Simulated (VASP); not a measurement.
# Hg2H3F (P6mm) in VASP: single point with PBE

Aim: the single point of Hg2H3F with PBE.

Program: VASP 6.6.1. These are calculated values, not measurements. Logs are shortened: lines on timing, memory, paths and dates and some standing lists are left out, and cuts for length are marked.

**1. The cell of the first run**

The structure is hexagonal, space group P6mm (No. 183). The conventional cell has a = 4.880 Å, b = 4.880 Å, c = 3.432 Å, α = 90.00°, β = 90.00°, γ = 120.00°. Hg (site symmetry 3m) has 6 H at 2.20 to 2.24 Å and 3 Hg at 2.82 Å and 3 F at 2.82 Å within 2.9 Å. H (site symmetry 2mm) has 4 Hg at 2.20 to 2.24 Å and 4 H at 2.44 Å and 4 F at 2.95 to 3.01 Å within 3.1 Å. Within 3.7 Å of F (site symmetry 6mm) lie 6 Hg at 2.82 Å and 12 H at 2.95 to 3.01 Å and 2 F at 3.43 Å.

The cell was generated, and may not be a known phase.

**2. Single point, PBE**

Contents of INCAR:

```
  PREC = Accurate
  ENCUT = 600
  EDIFF = 1E-6
  ISMEAR = 0
  SIGMA = 0.15
  LREAL = False
  LASPH = True
  NELM = 120
  ALGO = Normal
  ISIF = 2
  LWAVE = False
  LCHARG = False
  GGA = PE
  NBANDS = 26
  GGA_COMPAT = False
```

Contents of KPOINTS:

```
Automatic mesh
0
Gamma
  3 3 3
```

Contents of POSCAR:

```
Hg2H3F
1.0
    4.8797866223      0.0000000000      0.0000000000
   -2.4398933111      4.2260191799      0.0000000000
    0.0000000000      0.0000000000      3.4323078745
Hg H F
2 3 1
Direct
    0.6666666667      0.3333333333      0.9511349106
    0.3333333333      0.6666666667      0.9511349106
    0.5000000000      0.5000000000      0.4439274970
    0.5000000000      0.0000000000      0.4439274970
    0.0000000000      0.5000000000      0.4439274970
    0.0000000000      0.0000000000      0.9595846378
```

Potentials or basis: VASP PAW PBE potentials, release 64 (Hg, H, F).

Started as:

```sh
> cat potpaw_PBE.64/Hg/POTCAR potpaw_PBE.64/H/POTCAR potpaw_PBE.64/F/POTCAR > POTCAR
> mpirun -np 1 vasp_std > vasp.out
```

OUTCAR:

```text
PREC = Accurate
   ENCUT = 600
   EDIFF = 1E-6
   ISMEAR = 0
   LREAL = False
   LASPH = True
   NELM = 120
   ISIF = 2
   GGA = PE

 ion  position               nearest neighbor table
   1  0.667  0.333  0.951-   4 2.20   5 2.20   3 2.20   4 2.24   5 2.24   3 2.24   2 2.82   2 2.82
                             2 2.82   6 2.82   6 2.82   6 2.82
   2  0.333  0.667  0.951-   4 2.20   5 2.20   3 2.20   4 2.24   5 2.24   3 2.24   1 2.82   1 2.82
                             1 2.82   6 2.82   6 2.82   6 2.82
   3  0.500  0.500  0.444-   1 2.20   2 2.20   1 2.24   2 2.24
   4  0.500  0.000  0.444-   1 2.20   2 2.20   1 2.24   2 2.24
   5  0.000  0.500  0.444-   1 2.20   2 2.20   1 2.24   2 2.24
   6  0.000  0.000  0.960-   1 2.82   2 2.82   2 2.82   1 2.82   1 2.82   2 2.82

  LATTYP: Found a hexagonal cell.
 ALAT       =     4.8797866223
 C/A-ratio  =     0.7033725325

  Lattice vectors:

 A1 = (   4.8797866223,   0.0000000000,   0.0000000000)
 A2 = (  -2.4398933111,   4.2260191799,   0.0000000000)
 A3 = (   0.0000000000,   0.0000000000,   3.4323078745)

Analysis of symmetry for initial positions (statically):
=====================================================================
 Subroutine PRICEL returns:
 Original cell was already a primitive cell.

 Routine SETGRP: Setting up the symmetry group for a
 hexagonal supercell.

 Subroutine GETGRP returns: Found 12 space group operations
 (whereof 12 operations were pure point group operations)
 out of a pool of 24 trial point group operations.

The static configuration has the point symmetry C_6v.

Analysis of symmetry for dynamics (positions and initial velocities):
=====================================================================
 Subroutine PRICEL returns:
 Original cell was already a primitive cell.

 Routine SETGRP: Setting up the symmetry group for a
 hexagonal supercell.

 Subroutine GETGRP returns: Found 12 space group operations
 (whereof 12 operations were pure point group operations)
 out of a pool of 24 trial point group operations.

The dynamic configuration has the point symmetry C_6v.

 Subroutine INISYM returns: Found 12 space group operations
 (whereof 12 operations are pure point group operations),
 and found     1 'primitive' translations

----------------------------------------------------------------------------------------

                                     Primitive cell

  volume of cell :      70.7813

  direct lattice vectors                    reciprocal lattice vectors
     4.879786622  0.000000000  0.000000000     0.204926993  0.118314655  0.000000000
    -2.439893311  4.226019180  0.000000000     0.000000000  0.236629309  0.000000000
     0.000000000  0.000000000  3.432307875     0.000000000  0.000000000  0.291349155

  length of vectors
     4.879786622  4.879786622  3.432307875     0.236629309  0.236629309  0.291349155

  position of ions in fractional coordinates (direct lattice)
     0.666666667  0.333333333  0.951134911
     0.333333333  0.666666667  0.951134911
     0.500000000  0.500000000  0.443927497
     0.500000000  0.000000000  0.443927497
     0.000000000  0.500000000  0.443927497
     0.000000000  0.000000000  0.959584638

  ion indices of the primitive-cell ions
   primitive index   ion index
                 1           1
                 2           2
                 3           3
                 4           4
                 5           5
                 6           6

----------------------------------------------------------------------------------------

 KPOINTS: Automatic mesh

Automatic generation of k-mesh.
 Grid dimensions read from file:
 generate k-points for:    3    3    3

 Generating k-lattice:

  Cartesian coordinates                     Fractional coordinates (reciprocal lattice)
     0.068308998  0.039438218  0.000000000     0.333333333 -0.000000000  0.000000000
     0.000000000  0.078876436  0.000000000     0.000000000  0.333333333  0.000000000
     0.000000000  0.000000000  0.097116385     0.000000000  0.000000000  0.333333333

  Length of vectors
     0.078876436  0.078876436  0.097116385

  Shift w.r.t. Gamma in fractional coordinates (k-lattice)
     0.000000000  0.000000000  0.000000000

 Subroutine IBZKPT returns following result:
 ===========================================

 Found      6 irreducible k-points:

 Following reciprocal coordinates:
            Coordinates               Weight
  0.000000  0.000000  0.000000      1.000000
  0.333333  0.000000  0.000000      6.000000
  0.333333  0.333333  0.000000      2.000000
  0.000000  0.000000  0.333333      2.000000
  0.333333  0.000000  0.333333     12.000000
  0.333333  0.333333  0.333333      4.000000
   k-points           NKPTS =      6   k-points in BZ     NKDIM =      6   number of bands    NBANDS=     26
   number of dos      NEDOS =    301   number of ions     NIONS =      6
   total plane-waves  NPLWV =  44800
   dimension x,y,z NGX =    40 NGY =   40 NGZ =   28
   dimension x,y,z NGXF=    80 NGYF=   80 NGZF=   56
   ions per type =               2   3   1
   NGX,Y,Z   is equivalent  to a cutoff of  13.63, 13.63, 13.56 a.u.
   NGXF,Y,Z  is equivalent  to a cutoff of  27.25, 27.25, 27.12 a.u.
 SYSTEM =  unknown system
   PREC   = accura    normal or accurate (medium, high low for compatibility)
   ISTART =      0    job   : 0-new  1-cont  2-samecut
   ICHARG =      2    charge: 1-file 2-atom 10-const
   ISPIN  =      1    spin polarized calculation?
   LNONCOLLINEAR =      F non collinear calculations
   LSORBIT =      F    spin-orbit coupling
   LASPH  =      T    aspherical Exc in radial PAW
   ENCUT  =  600.0 eV  44.10 Ry    6.64 a.u.   9.75  9.75  6.86*2*pi/ulx,y,z
   NELM   =    120;   NELMIN=  2; NELMDL= -5     # of ELM steps
   EDIFF  = 0.1E-05   stopping-criterion for ELM
   LREAL  =      F    real-space projection
   EDIFFG = 0.1E-04   stopping-criterion for IOM
   NSW    =      0    number of steps for IOM
   IBRION =     -1    ionic relax: 0-MD 1-quasi-New 2-CG
   NFREE  =      0    steps in history (QN), initial steepest desc. (CG)
   ISIF   =      2    stress and relaxation
   ISYM   =      2    0-nonsym 1-usesym 2-fastsym
   POTIM  = 0.5000    time-step for ionic-motion
   TEBEG  =    0.0;   TEEND  =   0.0 temperature during run
   PSTRESS=    0.0 pullay stress
   NELECT =      34.0000    total number of electrons
   NUPDOWN=      -1.0000    fix difference up-down
   EMIN   =  10.00;   EMAX   =-10.00  energy-range for DOS
   EFERMI =   0.00;   METHOD = LEGACY
   ISMEAR =     0;   SIGMA  =   0.15  broadening in eV -4-tet -1-fermi 0-gaus
   EFERMI_NEDOS =   21; number of points for ismear=-14 and -15
   IALGO  =     38    algorithm
   IMIX   =      4    mixing-type and parameters
     AMIX     =   0.40;   BMIX     =  1.00
     AMIX_MAG =   1.60;   BMIX_MAG =  1.00
  volume/ion in A,a.u.               =      11.80        79.61
  Fermi-wavevector in a.u.,A,eV,Ry     =   1.282119  2.422853 22.365649  1.643829
  Thomas-Fermi vector in A             =   2.414449
   LORBIT       =      0    0 simple, 1 ext, 2 COOP (PROOUT), +10 PAW based schemes
   GGA     = PE    functional components
   LHFCALC =     F    Hartree Fock is set to
   AEXX    =    0.0000 exact exchange contribution
   IVDW    =     0    specifies the selected vdW correction
   LEPSILON=     F    determine dielectric tensor
   LRPA    =     F    only Hartree local field effects (RPA)
 non-spin polarized calculation
 Gauss-broadening in eV      SIGMA  =   0.15
  energy-cutoff  :      600.00
  volume of cell :       70.78
 maximum number of plane-waves:      2379
 NGX is ok and might be reduce to    40

 number of electron      33.9999997 magnetization

 Free energy of the ion-electron system (eV)
  ---------------------------------------------------
  ext. energy  EPLUGINS =         0.00000000
  ---------------------------------------------------
  free energy    TOTEN  =       -10.10567817 eV

  energy without entropy =      -10.08323468  energy(sigma->0) =      -10.09445642

 E-fermi :   1.1289     XC(G=0): -10.2653

 val. band max:        0.7007500467   @ k =   0.3333   0.3333   0.3333
 cond. band min:       1.1782738082   @ k =   0.0000   0.0000   0.3333
 fundamental gap:      0.4775237615
 Fermi energy:         1.1289361761

 k-point     1 :       0.0000    0.0000    0.0000
  band No.  band energies     occupation
      1     -19.7485      2.00000
      2      -8.3250      2.00000
      3      -6.5124      2.00000
      4      -6.3507      2.00000
      5      -6.3507      2.00000
      6      -5.9436      2.00000
[... 18 lines left out ...]
     25      11.7840      0.00000
     26      15.3100      0.00000

 k-point     2 :       0.3333    0.0000    0.0000
  band No.  band energies     occupation
      1     -19.7364      2.00000
      2      -7.9702      2.00000
      3      -6.8270      2.00000
      4      -6.6807      2.00000
      5      -6.5765      2.00000
      6      -6.2777      2.00000
[... 18 lines left out ...]
     25      12.1947      0.00000
     26      13.5457      0.00000

 k-point     3 :       0.3333    0.3333    0.0000
  band No.  band energies     occupation
      1     -19.7310      2.00000
      2      -7.2935      2.00000
      3      -7.2935      2.00000
      4      -6.8978      2.00000
      5      -6.4380      2.00000
      6      -6.4380      2.00000
[... 18 lines left out ...]
     25      11.6007      0.00000
     26      14.2858      0.00000

 k-point     4 :       0.0000    0.0000    0.3333
  band No.  band energies     occupation
      1     -19.7146      2.00000
      2      -6.8638      2.00000
      3      -6.8638      2.00000
      4      -6.5919      2.00000
      5      -6.3604      2.00000
      6      -6.0410      2.00000
[... 18 lines left out ...]
     25      13.1944      0.00000
     26      13.6680      0.00000

 k-point     5 :       0.3333    0.0000    0.3333
  band No.  band energies     occupation
      1     -19.7045      2.00000
      2      -6.9556      2.00000
      3      -6.9107      2.00000
      4      -6.7551      2.00000
      5      -6.4786      2.00000
      6      -6.4465      2.00000
[... 18 lines left out ...]
     25      13.1799      0.00000
     26      13.8379      0.00000

 k-point     6 :       0.3333    0.3333    0.3333
  band No.  band energies     occupation
      1     -19.7000      2.00000
      2      -7.0784      2.00000
      3      -6.7232      2.00000
      4      -6.7232      2.00000
      5      -6.6675      2.00000
      6      -6.3000      2.00000
[... 18 lines left out ...]
     25      13.0202      0.00000
     26      14.4385      0.00000

------------------------ aborting loop because EDIFF is reached ----------------------------------------

  FORCE on cell =-STRESS in cart. coord.  units (eV):
  Direction    XX          YY          ZZ          XY          YZ          ZX
  --------------------------------------------------------------------------------------
  -------------------------------------------------------------------------------------
  Total        0.1552727      0.1552727      0.0800741      0.0000000     -0.0000000      0.0000000
  in kB        3.5146909      3.5146909      1.8125257      0.0000000     -0.0000000      0.0000000
  external PRESSURE =       2.9473025 kB  Pullay stress =       0.0000000 kB

 VOLUME and BASIS-vectors are now :
 -----------------------------------------------------------------------------
  energy-cutoff  :      600.00
  volume of cell :       70.78
      direct lattice vectors                 reciprocal lattice vectors
     4.879786622  0.000000000  0.000000000     0.204926993  0.118314655  0.000000000
    -2.439893311  4.226019180  0.000000000     0.000000000  0.236629309  0.000000000
     0.000000000  0.000000000  3.432307875     0.000000000  0.000000000  0.291349155

 POSITION                                       TOTAL-FORCE (eV/Angst)
 -----------------------------------------------------------------------------------
      2.43989      1.40867      3.26459        -0.000000      0.000000      0.009525
     -0.00000      2.81735      3.26459        -0.000000      0.000000      0.009525
      1.21995      2.11301      1.52370        -0.000000      0.000000      0.006442
      2.43989      0.00000      1.52370        -0.000000      0.000000      0.006442
     -1.21995      2.11301      1.52370        -0.000000      0.000000      0.006442
      0.00000      0.00000      3.29359         0.000000     -0.000000     -0.038376
 -----------------------------------------------------------------------------------
    total drift:                               -0.000000     -0.000000     -0.000419

  FREE ENERGIE OF THE ION-ELECTRON SYSTEM (eV)
  ---------------------------------------------------
  free  energy   TOTEN  =       -10.1056781686 eV

  energy  without entropy=      -10.0832346791  energy(sigma->0) =      -10.09445642
```

Run time: 28 s. Hardware: 1 thread of Intel Xeon 8481C, shared host; peak memory 0.2 GiB.

What came out:

| Item | Value |
| --- | --- |
| Free energy | -10.1057 eV |
| Pressure | 0.3 GPa |
| Largest force | 0.038 eV/Å |
| Band gap on the k mesh | zero (filled and empty bands touch) |

Forces on the atoms (eV/Å):
```
Hg   0.000  0.000  0.010
Hg   0.000  0.000  0.010
H    0.000  0.000  0.006
H    0.000  0.000  0.006
H    0.000  0.000  0.006
F    0.000  0.000 -0.038
```

Stress tensor (GPa, compression positive):
```
0.35 0.00 0.00
0.00 0.35 0.00
0.00 0.00 0.18
```

Levels at points of the mesh, in eV from the Fermi level:
```tsv
k point	band 13	band 14	band 15	band 16	band 17	band 18	band 19	band 20	band 21	band 22
(0.00, 0.00, 0.00)	-2.32	-2.32	-2.03	-2.03	-1.86	0.83	5.50	6.41	7.28	7.28
```

Caveat: the k points lie up to 0.61 Å⁻¹ apart; spin-orbit coupling is left out, which moves the levels of the heavy elements.

The gap in the log of VASP goes by the Fermi energy; the results here count the filled bands.